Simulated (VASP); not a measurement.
# Os (P6_3/mmc) in VASP: notebook

Runs on Os. Level: PBE. Tasks: single point.

All numbers are computed with VASP 6.6.1; they aren't measurements. Logs are shortened: lines on timing, memory, paths and dates and some standing lists are left out, and cuts for length are marked.

## Step 1: The cell of the first run

Symmetry: P6_3/mmc, No. 194, hexagonal system. Conventional cell: a = 2.628 Å, b = 2.628 Å, c = 8.437 Å, α = 90.00°, β = 90.00°, γ = 120.00°. Within 3.4 Å of Os (site symmetry -3m) lie 12 Os at 2.60 to 2.63 Å. Os (site symmetry -6m2) has 12 Os at 2.60 to 2.63 Å within 3.4 Å.

## Step 2: Single point, PBE (12.62 Å³/atom)

Contents of INCAR:

```
PREC = Accurate
ENCUT = 520
EDIFF = 1E-7
ISMEAR = -1
SIGMA = 0.1
LREAL = F
LASPH = T
NELM = 60
ALGO = Normal
ISIF = 2
LWAVE = F
LCHARG = F
GGA = PE
NBANDS = 24
```

Contents of KPOINTS:

```
Automatic mesh
0
Gamma
  15 15 4
```

Contents of POSCAR:

```
Os
1.0
    2.6282750547      0.0000000000      0.0000000000
   -1.3141375274      2.2761529655      0.0000000000
    0.0000000000      0.0000000000      8.4369046599
Os
4
Direct
    1.0000000000      1.0000000000      0.0000000000
    1.0000000000      0.0000000000      0.5000000000
    0.3333333333      0.6666666667      0.2500000000
    0.6666666667      0.3333333333      0.7500000000
```

Potentials or basis: VASP PAW PBE potentials, release 64 (Os).

The run is started by

```bash
$ cat potpaw_PBE.64/Os/POTCAR > POTCAR
$ mpirun -np 1 vasp_std > vasp.out
```

OUTCAR:

```text
PREC = Accurate
   ENCUT = 520
   EDIFF = 1E-7
   ISMEAR = -1
   LREAL = F
   LASPH = T
   NELM = 60
   ISIF = 2
   GGA = PE

 ion  position               nearest neighbor table
   1  0.000  0.000  0.000-   3 2.60   4 2.60   4 2.60   3 2.60   4 2.60   3 2.60
   2  0.000  0.000  0.500-   3 2.60   4 2.60   4 2.60   3 2.60   4 2.60   3 2.60
   3  0.333  0.667  0.250-   1 2.60   2 2.60   1 2.60   2 2.60   1 2.60   2 2.60
   4  0.667  0.333  0.750-   1 2.60   2 2.60   1 2.60   2 2.60   1 2.60   2 2.60

  LATTYP: Found a hexagonal cell.
 ALAT       =     2.6282750547
 C/A-ratio  =     3.2100539267

  Lattice vectors:

 A1 = (   2.6282750547,   0.0000000000,   0.0000000000)
 A2 = (  -1.3141375274,   2.2761529655,   0.0000000000)
 A3 = (   0.0000000000,   0.0000000000,   8.4369046599)

Analysis of symmetry for initial positions (statically):
=====================================================================
 Subroutine PRICEL returns:
 Original cell was already a primitive cell.

 Routine SETGRP: Setting up the symmetry group for a
 hexagonal supercell.

 Subroutine GETGRP returns: Found 24 space group operations
 (whereof 12 operations were pure point group operations)
 out of a pool of 24 trial point group operations.

The static configuration has the point symmetry D_3d.
 The point group associated with its full space group is D_6h.

Analysis of symmetry for dynamics (positions and initial velocities):
=====================================================================
 Subroutine PRICEL returns:
 Original cell was already a primitive cell.

 Routine SETGRP: Setting up the symmetry group for a
 hexagonal supercell.

 Subroutine GETGRP returns: Found 24 space group operations
 (whereof 12 operations were pure point group operations)
 out of a pool of 24 trial point group operations.

The dynamic configuration has the point symmetry D_3d.
 The point group associated with its full space group is D_6h.

 Subroutine INISYM returns: Found 24 space group operations
 (whereof 12 operations are pure point group operations),
 and found     1 'primitive' translations

----------------------------------------------------------------------------------------

                                     Primitive cell

  volume of cell :      50.4726

  direct lattice vectors                    reciprocal lattice vectors
     2.628275055  0.000000000  0.000000000     0.380477682  0.219668892  0.000000000
    -1.314137527  2.276152966  0.000000000     0.000000000  0.439337784  0.000000000
     0.000000000  0.000000000  8.436904660     0.000000000  0.000000000  0.118526882

  length of vectors
     2.628275055  2.628275055  8.436904660     0.439337784  0.439337784  0.118526882

  position of ions in fractional coordinates (direct lattice)
     0.000000000  0.000000000  0.000000000
     0.000000000  0.000000000  0.500000000
     0.333333333  0.666666667  0.250000000
     0.666666667  0.333333333  0.750000000

  ion indices of the primitive-cell ions
   primitive index   ion index
                 1           1
                 2           2
                 3           3
                 4           4

----------------------------------------------------------------------------------------

 KPOINTS: Automatic mesh

Automatic generation of k-mesh.
 Grid dimensions read from file:
 generate k-points for:   15   15    4

 Generating k-lattice:

  Cartesian coordinates                     Fractional coordinates (reciprocal lattice)
     0.025365179  0.014644593  0.000000000     0.066666667  0.000000000  0.000000000
     0.000000000  0.029289186  0.000000000     0.000000000  0.066666667  0.000000000
     0.000000000  0.000000000  0.029631720     0.000000000  0.000000000  0.250000000

  Length of vectors
     0.029289186  0.029289186  0.029631720

  Shift w.r.t. Gamma in fractional coordinates (k-lattice)
     0.000000000  0.000000000  0.000000000

 Subroutine IBZKPT returns following result:
 ===========================================

 Found     81 irreducible k-points:

 Following reciprocal coordinates:
            Coordinates               Weight
  0.000000  0.000000  0.000000      1.000000
  0.066667 -0.000000  0.000000      6.000000
  0.133333 -0.000000  0.000000      6.000000
  0.200000 -0.000000  0.000000      6.000000
  0.266667 -0.000000  0.000000      6.000000
  0.333333  0.000000  0.000000      6.000000
[... 16 lines left out ...]
  0.333333  0.200000  0.000000     12.000000
  0.400000  0.200000  0.000000      6.000000
 [... further k-points ...]
   k-points           NKPTS =     81   k-points in BZ     NKDIM =     81   number of bands    NBANDS=     24
   number of dos      NEDOS =    301   number of ions     NIONS =      4
   total plane-waves  NPLWV =  25600
   dimension x,y,z NGX =    20 NGY =   20 NGZ =   64
   dimension x,y,z NGXF=    40 NGYF=   40 NGZF=  128
   ions per type =               4
   NGX,Y,Z   is equivalent  to a cutoff of  12.65, 12.65, 12.61 a.u.
   NGXF,Y,Z  is equivalent  to a cutoff of  25.30, 25.30, 25.22 a.u.
 SYSTEM =  unknown system
   PREC   = accura    normal or accurate (medium, high low for compatibility)
   ISTART =      0    job   : 0-new  1-cont  2-samecut
   ICHARG =      2    charge: 1-file 2-atom 10-const
   ISPIN  =      1    spin polarized calculation?
   LNONCOLLINEAR =      F non collinear calculations
   LSORBIT =      F    spin-orbit coupling
   LASPH  =      T    aspherical Exc in radial PAW
   ENCUT  =  520.0 eV  38.22 Ry    6.18 a.u.   4.89  4.89 15.69*2*pi/ulx,y,z
   NELM   =     60;   NELMIN=  2; NELMDL= -5     # of ELM steps
   EDIFF  = 0.1E-06   stopping-criterion for ELM
   LREAL  =      F    real-space projection
   EDIFFG = 0.1E-05   stopping-criterion for IOM
   NSW    =      0    number of steps for IOM
   IBRION =     -1    ionic relax: 0-MD 1-quasi-New 2-CG
   NFREE  =      0    steps in history (QN), initial steepest desc. (CG)
   ISIF   =      2    stress and relaxation
   ISYM   =      2    0-nonsym 1-usesym 2-fastsym
   POTIM  = 0.5000    time-step for ionic-motion
   TEBEG  =    0.0;   TEEND  =   0.0 temperature during run
   PSTRESS=    0.0 pullay stress
   NELECT =      32.0000    total number of electrons
   NUPDOWN=      -1.0000    fix difference up-down
   EMIN   =  10.00;   EMAX   =-10.00  energy-range for DOS
   EFERMI =   0.00;   METHOD = LEGACY
   ISMEAR =    -1;   SIGMA  =   0.10  broadening in eV -4-tet -1-fermi 0-gaus
   EFERMI_NEDOS =   21; number of points for ismear=-14 and -15
   IALGO  =     38    algorithm
   IMIX   =      4    mixing-type and parameters
     AMIX     =   0.40;   BMIX     =  1.00
     AMIX_MAG =   1.60;   BMIX_MAG =  1.00
  volume/ion in A,a.u.               =      12.62        85.15
  Fermi-wavevector in a.u.,A,eV,Ry     =   1.406392  2.657695 26.911483  1.977938
  Thomas-Fermi vector in A             =   2.528757
   LORBIT       =      0    0 simple, 1 ext, 2 COOP (PROOUT), +10 PAW based schemes
   GGA     = PE    functional components
   LHFCALC =     F    Hartree Fock is set to
   AEXX    =    0.0000 exact exchange contribution
   IVDW    =     0    specifies the selected vdW correction
   LEPSILON=     F    determine dielectric tensor
   LRPA    =     F    only Hartree local field effects (RPA)
 non-spin polarized calculation
  energy-cutoff  :      520.00
  volume of cell :       50.47
 maximum number of plane-waves:      1404
 NGX is ok and might be reduce to    20

 number of electron      32.0000002 magnetization

 Free energy of the ion-electron system (eV)
  ---------------------------------------------------
  ext. energy  EPLUGINS =         0.00000000
  ---------------------------------------------------
  free energy    TOTEN  =       -43.34231353 eV

  energy without entropy =      -43.25010611  energy(sigma->0) =      -43.29620982

 E-fermi :  11.1100     XC(G=0): -14.6590

 val. band max:       11.1048482342   @ k =   0.1333  -0.0000   0.2500
 cond. band min:      11.1103509217   @ k =   0.2667   0.2000   0.2500
 fundamental gap:      0.0055026875
 Fermi energy:        11.1099599622

 k-point     1 :       0.0000    0.0000    0.0000
  band No.  band energies     occupation
      1      -0.7877      2.00000
      2       1.7606      2.00000
      3       1.7621      2.00000
      4       2.2817      2.00000
      5       6.9046      2.00000
      6       6.9432      2.00000
[... 16 lines left out ...]
     23      13.6906      0.00000
     24      13.6906      0.00000

 k-point     2 :       0.0667   -0.0000    0.0000
  band No.  band energies     occupation
      1      -0.5814      2.00000
      2       1.9559      2.00000
      3       1.9587      2.00000
      4       2.4746      2.00000
      5       6.5408      2.00000
      6       6.7672      2.00000
[... 16 lines left out ...]
     23      13.7287      0.00000
     24      14.5891      0.00000

 k-point     3 :       0.1333   -0.0000    0.0000
  band No.  band energies     occupation
      1       0.0078      2.00000
      2       2.4735      2.00000
      3       2.4832      2.00000
      4       3.0001      2.00000
      5       5.9088      2.00000
      6       6.3314      2.00000
[... 16 lines left out ...]
     23      13.8398      0.00000
     24      16.2702      0.00000
[... 514 lines left out ...]
 k-point    23 :       0.3333    0.2000    0.0000
  band No.  band energies     occupation
      1       3.2481      2.00000
      2       3.4036      2.00000
      3       4.2258      2.00000
      4       4.6300      2.00000
      5       5.0402      2.00000
      6       5.2381      2.00000
[... 16 lines left out ...]
     23      17.9983      0.00000
     24      19.1068      0.00000

 k-point    24 :       0.4000    0.2000    0.0000
  band No.  band energies     occupation
      1       3.1440      2.00000
      2       3.3695      2.00000
      3       4.1343      2.00000
      4       4.8386      2.00000
      5       5.1926      2.00000
      6       5.3864      2.00000
[... 16 lines left out ...]
     23      18.6649      0.00000
     24      18.8704      0.00000

 [... further k-points ...]

------------------------ aborting loop because EDIFF is reached ----------------------------------------

  FORCE on cell =-STRESS in cart. coord.  units (eV):
  Direction    XX          YY          ZZ          XY          YZ          ZX
  --------------------------------------------------------------------------------------
  -------------------------------------------------------------------------------------
  Total       21.2959148     21.2959148     22.8663620     -0.0000000     -0.0000000      0.0000000
  in kB      676.0074538    676.0074538    725.8589856     -0.0000000     -0.0000000      0.0000000
  external PRESSURE =     692.6246311 kB  Pullay stress =       0.0000000 kB

 VOLUME and BASIS-vectors are now :
 -----------------------------------------------------------------------------
  energy-cutoff  :      520.00
  volume of cell :       50.47
      direct lattice vectors                 reciprocal lattice vectors
     2.628275055  0.000000000  0.000000000     0.380477682  0.219668892  0.000000000
    -1.314137527  2.276152966  0.000000000     0.000000000  0.439337784  0.000000000
     0.000000000  0.000000000  8.436904660     0.000000000  0.000000000  0.118526882

 POSITION                                       TOTAL-FORCE (eV/Angst)
 -----------------------------------------------------------------------------------
      0.00000      0.00000      0.00000         0.000000     -0.000000      0.000000
      0.00000      0.00000      4.21845         0.000000     -0.000000      0.000000
     -0.00000      1.51744      2.10923        -0.000000      0.000000     -0.000000
      1.31414      0.75872      6.32768         0.000000     -0.000000      0.000000
 -----------------------------------------------------------------------------------
    total drift:                                0.000000     -0.000000      0.000000

  FREE ENERGIE OF THE ION-ELECTRON SYSTEM (eV)
  ---------------------------------------------------
  free  energy   TOTEN  =       -43.3423135274 eV

  energy  without entropy=      -43.2501061147  energy(sigma->0) =      -43.29620982
```

Wall time 98 s (1 thread of AMD EPYC 7R43 (Zen 3), shared host); peak memory 0.18 GiB.

What came out:

| Item | Value |
| --- | --- |
| Free energy | -43.3423 eV |
| Pressure | 69.3 GPa |
| Band gap on the k mesh | zero (bands 16 and 17 overlap by 4.24 eV) |

Levels at points of the mesh, in eV from the Fermi level:
| k point | band 13 | band 14 | band 15 | band 16 | band 17 | band 18 | band 19 | band 20 |
| --- | --- | --- | --- | --- | --- | --- | --- | --- |
| (0.00, 0.00, 0.00) | -3.08 | -2.91 | -2.91 | -0.99 | -0.99 | -0.11 | 0.02 | 0.02 |
| (0.00, 0.00, 0.50) | -3.33 | -3.33 | -2.15 | -2.15 | -0.37 | -0.37 | -0.37 | -0.37 |

Caveat: the cell stands under pressure; spin-orbit coupling is left out, which moves the levels of the heavy elements.

(Part 1 of 3 ends here.)

The gap in the log of VASP goes by the Fermi energy; the results here count the filled bands.